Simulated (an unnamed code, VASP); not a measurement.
# MnO2 in VASP and in the unnamed code

File INCAR:

```
PREC = Accurate
ENCUT = 700
EDIFF = 1E-6
ISMEAR = 0
SIGMA = 0.1
LREAL = F
LASPH = T
NELM = 200
ALGO = Normal
ISIF = 2
LWAVE = F
LCHARG = F
ISPIN = 2
MAGMOM = 4.5 -4.5 0 0 0 0
LORBIT = 11
LMAXMIX = 4
LDAU = T
LDAUTYPE = 2
LDAUL = 2 -1
LDAUU = 6.3 0
LDAUJ = 0 0
LDAUPRINT = 1
GGA = PE
NBANDS = 40
GGA_COMPAT = F
```

The input KPOINTS:

```
regular mesh
0
Gamma
  5 5 7
```

File POSCAR:

```
MnO2
1.0
    4.3983000000      0.0000000000      0.0000000000
    0.0000000000      4.3983000000      0.0000000000
    0.0000000000      0.0000000000      2.8730000000
Mn O
2 4
Direct
    0.0000000000      0.0000000000      0.0000000000
    0.5000000000      0.5000000000      0.5000000000
    0.3051500000      0.3051500000      0.0000000000
    0.1948500000      0.8051500000      0.5000000000
    0.6948500000      0.6948500000      0.0000000000
    0.8051500000      0.1948500000      0.5000000000
```

Input for the unnamed code:

```yaml
crystal:
  lattice:
    - [4.3983, 0.0, 0.0]
    - [0.0, 4.3983, 0.0]
    - [0.0, 0.0, 2.873]
  atoms:
    - { symbol: Mn, position: [0.0, 0.0, 0.0], spin: 4.5 }
    - { symbol: Mn, position: [0.5, 0.5, 0.5], spin: -4.5 }
    - { symbol: O, position: [0.30515, 0.30515, 0.0] }
    - { symbol: O, position: [0.19485, 0.80515, 0.5] }
    - { symbol: O, position: [0.69485, 0.69485, 0.0] }
    - { symbol: O, position: [0.80515, 0.19485, 0.5] }
magnetization:
  spin_polarized: true
hamiltonian:
  xc: pbe
  pseudopotentials: { kind: paw }
  hubbard: { sites: [{ species: Mn, l: d, u_eff: 6.3 }] }
basis:
  ecutwfc: 420
kpoints:
  mp_grid: { grid: [5, 5, 7] }
scf:
  occupations: { method: gaussian, width: 0.1 }
output:
  forces: true
  stress: true
```

Alike in both runs: task single point; functional PBE; k mesh 5 × 5 × 7; occupations gaussian, width 0.1 eV; collinear spin; Hubbard terms Mn d U = 6.3 eV.

```csv
,VASP,unnamed code
version,VASP 6.6.1,unnamed code
potentials or method,"VASP PAW PBE potentials, release 64 (Mn_sv, O)","PAW, plane waves, scalar-relativistic"
plane-wave cutoff (eV),700,420
valence electrons in the cell,54,54
```

|  | VASP | unnamed code | unnamed code less VASP |
| --- | --- | --- | --- |
| pressure (GPa) | 10.8 | 13.5 | +2.71 |
| traceless stress, the component that is largest in VASP (GPa) | 3.59 | 5.37 | +1.774 |
| rms of the force components (eV/Å) | 0.054 | 0.051 | -0.0030 |
| net moment per atom (μB) | 0.00 | 0.00 | 0.000 |
| size of the moment on the site where the two differ most (μB) | 3.03 | 2.76 | -0.275 |

Site moments also hang on the region over which each program counts them. The programs project onto different local orbitals, so the same U acts differently, and such runs can settle in different states. Atom by atom the forces differ by 0.003 eV/Å (rms over components).
